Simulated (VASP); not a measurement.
# ZnF2 (Pnnm) in VASP: further runs

Runs on ZnF2. Level: r2SCAN. Tasks: single point.

Program: VASP 6.6.1. These are calculated values, not measurements. Logs are shortened: lines on timing, memory, paths and dates and some standing lists are left out, and cuts for length are marked.

## Step 1: The cell of the first run

Symmetry: Pnnm, No. 58, orthorhombic system. Conventional cell: a = 4.531 Å, b = 4.685 Å, c = 3.095 Å, α = 90.00°, β = 90.00°, γ = 90.00°. Zn (site symmetry 2/m) has 6 F at 1.98 to 2.02 Å within 2.6 Å. F (site symmetry m) has 3 Zn at 1.98 to 2.02 Å and 1 F at 2.59 Å within 2.6 Å.

## Step 2: Single point, r2SCAN

The input, POSCAR:

```
ZnF2
1.0
    4.5313026454      0.0000000000      0.0000000000
    0.0000000000      4.6853680557      0.0000000000
    0.0000000000      0.0000000000      3.0952125753
Zn F
2 4
Direct
    0.0000000000      0.0000000000      0.0000000000
    0.5000000000      0.5000000000      0.5000000000
    0.2755006563      0.3286840990      0.0000000000
    0.2244993437      0.8286840990      0.5000000000
    0.7244993437      0.6713159010      0.0000000000
    0.7755006563      0.1713159010      0.5000000000
```

The input, INCAR.step1:

```
PREC     = Accurate       # precision mode
ENCUT    = 520            # plane-wave cutoff, eV
ISMEAR   = 0              # smearing method
SIGMA    = 0.01           # smearing width, eV
LREAL    = False          # projectors in reciprocal space
LASPH    = True           # aspherical terms in the spheres
NELM     = 100            # most SCF steps
NBANDS   = 35             # bands
GGA      = PE             # functional
ALGO     = Normal         # electronic algorithm
EDIFF    = 1E-4           # SCF threshold, eV
LWAVE    = True           # write WAVECAR
LCHARG   = False          # write CHGCAR
```

The input, INCAR.step2:

```
PREC     = Accurate       # precision mode
ENCUT    = 520            # plane-wave cutoff, eV
EDIFF    = 1E-6           # SCF threshold, eV
ISMEAR   = 0              # smearing method
SIGMA    = 0.01           # smearing width, eV
LREAL    = False          # projectors in reciprocal space
LASPH    = True           # aspherical terms in the spheres
NELM     = 100            # most SCF steps
ALGO     = Normal         # electronic algorithm
ISIF     = 2              # what is computed and relaxed
LWAVE    = False          # write WAVECAR
LCHARG   = True           # write CHGCAR
METAGGA  = R2SCAN         # meta-GGA
LMIXTAU  = True         
LELF     = True           # ELF
LVHAR    = True         
NBANDS   = 35             # bands
ISTART   = 1
```

The input, KPOINTS:

```
Automatic mesh
0
Gamma
  6 6 8
```

Potentials or basis: VASP PAW PBE potentials, release 64 (Zn, F).

Started as:

```bash
> cat potpaw_PBE.64/Zn/POTCAR potpaw_PBE.64/F/POTCAR > POTCAR
> cp INCAR.step1 INCAR
> mpirun -np 1 vasp_std > vasp.out
> cp INCAR.step2 INCAR
> mpirun -np 1 vasp_std > vasp.out
```

OUTCAR:

```text
PREC = Accurate
   ENCUT = 520
   EDIFF = 1E-6
   ISMEAR = 0
   LREAL = False
   LASPH = True
   NELM = 100
   ISIF = 2
   METAGGA = R2SCAN
   ISTART = 1

 ion  position               nearest neighbor table
   1  0.000  0.000  0.000-   3 1.98   5 1.98   4 2.02   6 2.02   4 2.02   6 2.02
   2  0.500  0.500  0.500-   4 1.98   6 1.98   5 2.02   3 2.02   3 2.02   5 2.02
   3  0.276  0.329  0.000-   1 1.98   2 2.02   2 2.02
   4  0.224  0.829  0.500-   2 1.98   1 2.02   1 2.02
   5  0.724  0.671  0.000-   1 1.98   2 2.02   2 2.02
   6  0.776  0.171  0.500-   2 1.98   1 2.02   1 2.02

  LATTYP: Found a simple orthorhombic cell.
 ALAT       =     3.0952125753
 B/A-ratio  =     1.4639713865
 C/A-ratio  =     1.5137467756

  Lattice vectors:

 A1 = (   0.0000000000,   0.0000000000,   3.0952125753)
 A2 = (   4.5313026454,   0.0000000000,   0.0000000000)
 A3 = (   0.0000000000,   4.6853680557,   0.0000000000)

Analysis of symmetry for initial positions (statically):
=====================================================================
 Subroutine PRICEL returns:
 Original cell was already a primitive cell.

 Routine SETGRP: Setting up the symmetry group for a
 simple orthorhombic supercell.

 Subroutine GETGRP returns: Found  8 space group operations
 (whereof  4 operations were pure point group operations)
 out of a pool of  8 trial point group operations.

The static configuration has the point symmetry C_2h.
 The point group associated with its full space group is D_2h.

Analysis of symmetry for dynamics (positions and initial velocities):
=====================================================================
 Subroutine PRICEL returns:
 Original cell was already a primitive cell.

 Routine SETGRP: Setting up the symmetry group for a
 simple orthorhombic supercell.

 Subroutine GETGRP returns: Found  8 space group operations
 (whereof  4 operations were pure point group operations)
 out of a pool of  8 trial point group operations.

The dynamic configuration has the point symmetry C_2h.
 The point group associated with its full space group is D_2h.

 Subroutine INISYM returns: Found  8 space group operations
 (whereof  4 operations are pure point group operations),
 and found     1 'primitive' translations

----------------------------------------------------------------------------------------

                                     Primitive cell

  volume of cell :      65.7139

  direct lattice vectors                    reciprocal lattice vectors
     4.531302645  0.000000000  0.000000000     0.220687091  0.000000000  0.000000000
     0.000000000  4.685368056  0.000000000     0.000000000  0.213430405  0.000000000
     0.000000000  0.000000000  3.095212575     0.000000000  0.000000000  0.323079587

  length of vectors
     4.531302645  4.685368056  3.095212575     0.220687091  0.213430405  0.323079587

  position of ions in fractional coordinates (direct lattice)
     0.000000000  0.000000000  0.000000000
     0.500000000  0.500000000  0.500000000
     0.275500656  0.328684099  0.000000000
     0.224499344  0.828684099  0.500000000
     0.724499344  0.671315901  0.000000000
     0.775500656  0.171315901  0.500000000

  ion indices of the primitive-cell ions
   primitive index   ion index
                 1           1
                 2           2
                 3           3
                 4           4
                 5           5
                 6           6

----------------------------------------------------------------------------------------

 KPOINTS: Automatic mesh

Automatic generation of k-mesh.
 Grid dimensions read from file:
 generate k-points for:    6    6    8

 Generating k-lattice:

  Cartesian coordinates                     Fractional coordinates (reciprocal lattice)
     0.036781182  0.000000000  0.000000000     0.166666667  0.000000000  0.000000000
     0.000000000  0.035571734  0.000000000     0.000000000  0.166666667  0.000000000
     0.000000000  0.000000000  0.040384948     0.000000000  0.000000000  0.125000000

  Length of vectors
     0.036781182  0.035571734  0.040384948

  Shift w.r.t. Gamma in fractional coordinates (k-lattice)
     0.000000000  0.000000000  0.000000000

 Subroutine IBZKPT returns following result:
 ===========================================

 Found     80 irreducible k-points:

 Following reciprocal coordinates:
            Coordinates               Weight
  0.000000  0.000000  0.000000      1.000000
  0.166667  0.000000  0.000000      2.000000
  0.333333  0.000000  0.000000      2.000000
  0.500000  0.000000  0.000000      1.000000
  0.000000  0.166667  0.000000      2.000000
  0.166667  0.166667  0.000000      4.000000
[... 16 lines left out ...]
  0.333333  0.166667  0.125000      8.000000
  0.500000  0.166667  0.125000      4.000000
 [... further k-points ...]
   k-points           NKPTS =     80   k-points in BZ     NKDIM =     80   number of bands    NBANDS=     35
   number of dos      NEDOS =    301   number of ions     NIONS =      6
   total plane-waves  NPLWV =  31104
   dimension x,y,z NGX =    36 NGY =   36 NGZ =   24
   dimension x,y,z NGXF=    72 NGYF=   72 NGZF=   48
   ions per type =               2   4
   NGX,Y,Z   is equivalent  to a cutoff of  13.21, 12.77, 12.89 a.u.
   NGXF,Y,Z  is equivalent  to a cutoff of  26.42, 25.55, 25.78 a.u.
 SYSTEM =  unknown system
   PREC   = accura    normal or accurate (medium, high low for compatibility)
   ISTART =      1    job   : 0-new  1-cont  2-samecut
   ICHARG =      0    charge: 1-file 2-atom 10-const
   ISPIN  =      1    spin polarized calculation?
   LNONCOLLINEAR =      F non collinear calculations
   LSORBIT =      F    spin-orbit coupling
   LASPH  =      T    aspherical Exc in radial PAW
   ENCUT  =  520.0 eV  38.22 Ry    6.18 a.u.   8.43  8.71  5.76*2*pi/ulx,y,z
   NELM   =    100;   NELMIN=  2; NELMDL=  0     # of ELM steps
   EDIFF  = 0.1E-05   stopping-criterion for ELM
   LREAL  =      F    real-space projection
   EDIFFG = 0.1E-04   stopping-criterion for IOM
   NSW    =      0    number of steps for IOM
   IBRION =     -1    ionic relax: 0-MD 1-quasi-New 2-CG
   NFREE  =      0    steps in history (QN), initial steepest desc. (CG)
   ISIF   =      2    stress and relaxation
   ISYM   =      2    0-nonsym 1-usesym 2-fastsym
   POTIM  = 0.5000    time-step for ionic-motion
   TEBEG  =    0.0;   TEEND  =   0.0 temperature during run
   PSTRESS=    0.0 pullay stress
   NELECT =      52.0000    total number of electrons
   NUPDOWN=      -1.0000    fix difference up-down
   EMIN   =  10.00;   EMAX   =-10.00  energy-range for DOS
   EFERMI =   0.00;   METHOD = LEGACY
   ISMEAR =     0;   SIGMA  =   0.01  broadening in eV -4-tet -1-fermi 0-gaus
   EFERMI_NEDOS =   21; number of points for ismear=-14 and -15
   IALGO  =     38    algorithm
   IMIX   =      4    mixing-type and parameters
     AMIX     =   0.40;   BMIX     =  1.00
     AMIX_MAG =   1.60;   BMIX_MAG =  1.00
  volume/ion in A,a.u.               =      10.95        73.91
  Fermi-wavevector in a.u.,A,eV,Ry     =   1.514224  2.861469 31.196459  2.292875
  Thomas-Fermi vector in A             =   2.623910
   LORBIT       =      0    0 simple, 1 ext, 2 COOP (PROOUT), +10 PAW based schemes
   METAGGA = R2SCAN    functional components
   LHFCALC =     F    Hartree Fock is set to
   AEXX    =    0.0000 exact exchange contribution
   IVDW    =     0    specifies the selected vdW correction
   LEPSILON=     F    determine dielectric tensor
   LRPA    =     F    only Hartree local field effects (RPA)
 non-spin polarized calculation
 Gauss-broadening in eV      SIGMA  =   0.01
  energy-cutoff  :      520.00
  volume of cell :       65.71
 maximum number of plane-waves:      1808
 NGX is ok and might be reduce to    36
   NGX = 17   NGY = 17   NGZ = 11

 number of electron      52.0000000 magnetization

 Free energy of the ion-electron system (eV)
  ---------------------------------------------------
  ext. energy  EPLUGINS =         0.00000000
  ---------------------------------------------------
  free energy    TOTEN  =       -45.58775490 eV

  energy without entropy =      -45.58775490  energy(sigma->0) =      -45.58775490

 E-fermi :  -0.9424     XC(G=0): -11.2885

 val. band max:       -1.0562880355   @ k =   0.0000   0.0000   0.0000
 cond. band min:       3.2056995610   @ k =   0.0000   0.0000   0.0000
 fundamental gap:      4.2619875965
 Fermi energy:        -0.9424453248

 k-point     1 :       0.0000    0.0000    0.0000
  band No.  band energies     occupation
      1     -24.6086      2.00000
      2     -23.7776      2.00000
      3     -23.7492      2.00000
      4     -23.7424      2.00000
      5      -7.7451      2.00000
      6      -6.8502      2.00000
[... 27 lines left out ...]
     34      15.0532      0.00000
     35      15.4845      0.00000

 k-point     2 :       0.1667    0.0000    0.0000
  band No.  band energies     occupation
      1     -24.5604      2.00000
      2     -23.8652      2.00000
      3     -23.7444      2.00000
      4     -23.7149      2.00000
      5      -7.6160      2.00000
      6      -6.8093      2.00000
[... 27 lines left out ...]
     34      15.4645      0.00000
     35      15.8152      0.00000

 k-point     3 :       0.3333    0.0000    0.0000
  band No.  band energies     occupation
      1     -24.4259      2.00000
      2     -24.0317      2.00000
      3     -23.7322      2.00000
      4     -23.7082      2.00000
      5      -7.2817      2.00000
      6      -6.7504      2.00000
[... 27 lines left out ...]
     34      16.2676      0.00000
     35      16.3034      0.00000
[... 723 lines left out ...]
 k-point    23 :       0.3333    0.1667    0.1250
  band No.  band energies     occupation
      1     -24.3472      2.00000
      2     -24.0052      2.00000
      3     -23.7736      2.00000
      4     -23.7126      2.00000
      5      -7.2344      2.00000
      6      -6.6782      2.00000
[... 27 lines left out ...]
     34      15.3052      0.00000
     35      15.5948      0.00000

 k-point    24 :       0.5000    0.1667    0.1250
  band No.  band energies     occupation
      1     -24.1782      2.00000
      2     -24.1782      2.00000
      3     -23.7436      2.00000
      4     -23.7436      2.00000
      5      -6.9550      2.00000
      6      -6.9550      2.00000
[... 27 lines left out ...]
     34      15.5624      0.00000
     35      16.5328      0.00000

 [... further k-points ...]
[... 5 lines left out ...]
  --------------------------------------------------------------------------------------
  -------------------------------------------------------------------------------------
  Total        2.5191786      2.4854535      2.6256809      0.0000000      0.0000000      0.0000000
  in kB       61.4203490     60.5980926     64.0169917      0.0000000      0.0000000      0.0000000
  external PRESSURE =      62.0118111 kB  Pullay stress =       0.0000000 kB

 VOLUME and BASIS-vectors are now :
 -----------------------------------------------------------------------------
  energy-cutoff  :      520.00
  volume of cell :       65.71
      direct lattice vectors                 reciprocal lattice vectors
     4.531302645  0.000000000  0.000000000     0.220687091  0.000000000  0.000000000
     0.000000000  4.685368056  0.000000000     0.000000000  0.213430405  0.000000000
     0.000000000  0.000000000  3.095212575     0.000000000  0.000000000  0.323079587

 POSITION                                       TOTAL-FORCE (eV/Angst)
 -----------------------------------------------------------------------------------
      0.00000      0.00000      0.00000         0.000000      0.000000      0.000000
      2.26565      2.34268      1.54761         0.000000      0.000000      0.000000
      1.24838      1.54001      0.00000        -0.015330      0.001611     -0.000000
      1.01727      3.88269      1.54761         0.015330      0.001611      0.000000
      3.28293      3.14536      0.00000         0.015330     -0.001611      0.000000
      3.51403      0.80268      1.54761        -0.015330     -0.001611     -0.000000
 -----------------------------------------------------------------------------------
    total drift:                                0.000000      0.000000      0.000000

  FREE ENERGIE OF THE ION-ELECTRON SYSTEM (eV)
  ---------------------------------------------------
  free  energy   TOTEN  =       -45.5877549034 eV

  energy  without entropy=      -45.5877549034  energy(sigma->0) =      -45.58775490
```

Run time: 5.9 min. Hardware: 1 thread of Intel Xeon Platinum 8488C (Sapphire Rapids), shared host; peak memory 0.27 GiB.

Results:

- Free energy: -45.5878 eV
- Pressure: 6.2 GPa
- Largest force: 0.015 eV/Å
- Band gap on the k mesh: 4.26 eV, direct

Forces on the atoms (eV/Å):
```
Zn   0.000  0.000  0.000
Zn   0.000  0.000  0.000
F   -0.015  0.002  0.000
F    0.015  0.002  0.000
F    0.015 -0.002  0.000
F   -0.015 -0.002  0.000
```

Stress tensor (GPa, compression positive):
```
6.14 0.00 0.00
0.00 6.06 0.00
0.00 0.00 6.40
```

Levels at points of the mesh, in eV from the valence-band top:
```csv
k point,band 24,band 25,band 26,band 27,band 28,band 29
"(0.00, 0.00, 0.00)",-0.45,-0.45,0.00,4.26,10.37,10.40
"(0.50, 0.00, 0.00)",-0.69,-0.57,-0.57,6.98,6.98,10.89
"(0.00, 0.50, 0.00)",-0.77,-0.55,-0.55,6.96,6.96,11.99
"(0.50, 0.50, 0.00)",-1.27,-0.48,-0.48,8.07,8.07,9.90
"(0.00, 0.00, 0.50)",-1.28,-1.28,-1.28,9.28,9.28,12.98
"(0.50, 0.00, 0.50)",-1.64,-0.13,-0.13,9.88,9.88,11.35
"(0.00, 0.50, 0.50)",-1.42,-0.11,-0.11,9.95,9.95,11.12
"(0.50, 0.50, 0.50)",-1.34,-0.81,-0.81,9.24,9.24,12.25
```

Caveat: the PAW data sets were made with another functional, which shifts forces and pressure a little. r2SCAN opens gaps a little over a GGA but as a rule still falls short of measured ones.

## Step 3: Single point, r2SCAN

The input, POSCAR:

```
ZnF2
1.0
    4.5401551938      0.0000000000      0.0000000000
    0.0000000000      4.6819716702      0.0000000000
    0.0000000000      0.0000000000      3.0958373941
Zn F
2 4
Direct
    0.0000000000      0.0000000000      0.0000000000
    0.5000000000      0.5000000000      0.5000000000
    0.2773432698      0.3268764631      0.0000000000
    0.2226567302      0.8268764631      0.5000000000
    0.7226567302      0.6731235369      0.0000000000
    0.7773432698      0.1731235369      0.5000000000
```

The input, INCAR.step1:

```
PREC = Accurate
ENCUT = 520
ISMEAR = 0
SIGMA = 0.1
LREAL = False
LASPH = True
NELM = 100
NBANDS = 35
GGA = PE
ALGO = Normal
EDIFF = 1E-4
LWAVE = True
LCHARG = False
```

The input, INCAR.step2:

```
PREC = Accurate
ENCUT = 520
EDIFF = 1E-6
ISMEAR = 0
SIGMA = 0.1
LREAL = False
LASPH = True
NELM = 100
ALGO = Normal
ISIF = 2
LWAVE = False
LCHARG = False
METAGGA = R2SCAN
LMIXTAU = True
NBANDS = 35
ISTART = 1
```

The input, KPOINTS:

```
Automatic mesh
0
Gamma
  4 4 6
```

Potentials or basis: VASP PAW PBE potentials, release 64 (Zn, F).

Started as:

```bash
> cat potpaw_PBE.64/Zn/POTCAR potpaw_PBE.64/F/POTCAR > POTCAR
> cp INCAR.step1 INCAR
> mpirun -np 1 vasp_std > vasp.out
> cp INCAR.step2 INCAR
> mpirun -np 1 vasp_std > vasp.out
```

Run time: 4.6 min. Hardware: 1 thread of AMD EPYC 7R43 (Zen 3), shared host; peak memory 0.18 GiB.

Results (log left out):

```
Free energy            : -45.5911 eV
Pressure               : 6.2 GPa
Largest force          : 0.017 eV/Å
Band gap on the k mesh : 4.26 eV, direct
```

Forces on the atoms (eV/Å):
```
Zn   0.000  0.000  0.000
Zn   0.000  0.000  0.000
F   -0.016  0.005  0.000
F    0.016  0.005  0.000
F    0.016 -0.005  0.000
F   -0.016 -0.005  0.000
```

Stress tensor (GPa, compression positive):
```
6.09 0.00 0.00
0.00 6.04 0.00
0.00 0.00 6.38
```

Levels at points of the mesh, in eV from the valence-band top:
| k point | band 24 | band 25 | band 26 | band 27 | band 28 | band 29 |
| --- | --- | --- | --- | --- | --- | --- |
| (0.00, 0.00, 0.00) | -0.45 | -0.45 | 0.00 | 4.26 | 10.36 | 10.41 |
| (0.50, 0.00, 0.00) | -0.69 | -0.57 | -0.57 | 6.97 | 6.97 | 10.92 |
| (0.00, 0.50, 0.00) | -0.77 | -0.55 | -0.55 | 6.96 | 6.96 | 11.95 |
| (0.50, 0.50, 0.00) | -1.29 | -0.48 | -0.48 | 8.06 | 8.06 | 9.90 |
| (0.00, 0.00, 0.50) | -1.29 | -1.28 | -1.28 | 9.28 | 9.28 | 12.97 |
| (0.50, 0.00, 0.50) | -1.64 | -0.13 | -0.13 | 9.88 | 9.88 | 11.34 |
| (0.00, 0.50, 0.50) | -1.43 | -0.11 | -0.11 | 9.94 | 9.94 | 11.13 |
| (0.50, 0.50, 0.50) | -1.34 | -0.82 | -0.82 | 9.23 | 9.23 | 12.25 |

Caveat: the PAW data sets were made with another functional, which shifts forces and pressure a little. r2SCAN opens gaps a little over a GGA but as a rule still falls short of measured ones.
